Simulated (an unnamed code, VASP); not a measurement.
# One calculation of Te, two programs

File INCAR:

```
PREC     = Accurate       # precision mode
ENCUT    = 600            # plane-wave cutoff, eV
EDIFF    = 1E-7           # SCF threshold, eV
ISMEAR   = -1             # smearing method
SIGMA    = 0.05           # smearing width, eV
LREAL    = False          # projectors in reciprocal space
LASPH    = True           # aspherical terms in the spheres
NELM     = 150            # most SCF steps
ALGO     = Normal         # electronic algorithm
ISIF     = 3              # what is computed and relaxed
LWAVE    = False          # write WAVECAR
LCHARG   = False          # write CHGCAR
LNONCOLLINEAR= True           # non-collinear magnetism
MAGMOM   = 0 0 0          # initial moments
LORBIT   = 11             # projections on sites
LSORBIT  = True           # spin-orbit coupling
GGA_COMPAT= False        
LORBMOM  = True         
GGA      = PE             # functional
IBRION   = 2              # ionic algorithm
NSW      = 60             # ionic steps
EDIFFG   = -0.005         # ionic threshold
```

File KPOINTS:

```
regular mesh
0
Gamma
  13 13 13
```

Contents of POSCAR:

```
Te
1.0
    3.1521527235      0.0000000000      0.0000000000
    0.0000000000      3.1521527235      0.0000000000
    0.0000000000      0.0000000000      3.1521527235
Te
1
Direct
    0.0000000000      0.0000000000      0.0000000000
```

Input for the unnamed code:

```yaml
crystal:
  lattice:
    - [3.1521527235, 0.0, 0.0]
    - [0.0, 3.1521527235, 0.0]
    - [0.0, 0.0, 3.1521527235]
  atoms:
    - { symbol: Te, position: [0.0, 0.0, 0.0] }
kpoints:
  mp_grid: { grid: [13, 13, 13] }
scf:
  occupations: { method: fermi_dirac, width: 0.05 }
hamiltonian:
  xc: pbe
  pseudopotentials: { kind: paw_fr }
output:
  forces: true
  stress: true
relax:
  f_tol: 0.005
  max_steps: 40
  cell: {}
magnetization:
  noncollinear: true
  spin_orbit: true
```

Alike in both runs: task relaxation of cell and atoms; functional PBE; k mesh 13 × 13 × 13; occupations fermi-dirac, width 0.05 eV; non-collinear spin, spin-orbit coupling.

```csv
,VASP,unnamed code
version,VASP 6.6.1,unnamed code
potentials or method,"VASP PAW PBE potentials, release 64 (Te)","PAW with the unnamed code's default frozen-core files, fully relativistic files with spin-orbit coupling"
plane-wave cutoff (eV),600,420
valence electrons in the cell,6,16
```

|  | VASP | unnamed code | unnamed code less VASP |
| --- | --- | --- | --- |
| relaxed volume (Å³/atom) | 32.96 | 33.01 | +0.048 |
| relaxed length of the cell vector where the two differ most in proportion (Å) | 3.206 | 3.208 | +0.0015 |

VASP's potentials hold 6 valence electrons a cell and the unnamed code's 16, so a difference there can come from the potentials and not from the codes.

Cost of the runs:

|  | unnamed code | VASP |
| --- | --- | --- |
| wall time | 20 s | not given |
| run on | 2 threads | 1 core |
| processor | Arm Neoverse V1 | AMD EPYC 7R43 (Zen 3) |
| launch command | `dft run input.yaml --threads 2 --pin off --max-ram 5120MiB --backend cpu --events-out ev --progress --plain --runs-dir out` | `mpirun -np 1 vasp_ncl > vasp.out` |

Each time is that of a single run on a shared host, so it is rough. The unnamed code's time covers its whole relaxation, of 5 steps. The unnamed code was a development build.
